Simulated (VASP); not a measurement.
NiO, 4 atoms in the cell. It takes space group P-6m2 (No. 187, hexagonal). Conventional cell: a = 2.783 Å, b = 2.783 Å, c = 2.716 Å, α = 90.00°, β = 90.00°, γ = 120.00°. Within 2.8 Å of Ni (site symmetry -6m2) lie 6 O at 2.10 Å and 8 Ni at 2.72 to 2.78 Å. O (site symmetry -6m2) has 6 Ni at 2.10 Å and 8 O at 2.72 to 2.78 Å within 2.8 Å. 

* Program: VASP 6.6.1
* Task: single point
* Functional: LDA
* Potentials or basis: VASP PAW LDA potentials, release 64 (Ni, O)
* Cutoff: 600 eV
* k mesh: 8 × 8 × 8
* Occupations: gaussian, width 0.05 eV
* Spin: collinear spin, antiferromagnetic start
* Starting moments: [1.65, -1.65, 0.0, 0.0] μB
* Hubbard terms: Ni d U = 3.0 eV
* Dipole correction: no
* Further INCAR settings: ALGO = Normal; EDIFF = 1e-06; NBANDS = 28

Potentials or basis: VASP PAW LDA potentials, release 64 (Ni, O).

Run with:

```sh
$ cat potpaw_LDA.64/Ni/POTCAR potpaw_LDA.64/O/POTCAR > POTCAR
$ mpirun -np 1 vasp_std > vasp.out
```

Hardware: 1 thread of Oxide Virtual Turin-like Processor, on a shared host.

Problem. How long does it take, and how much memory?

Solution. Wall time 10 min on 1 thread of Oxide Virtual Turin-like Processor (shared host), peak memory 0.26 GiB. Counts: scf iterations 17, k points 95.
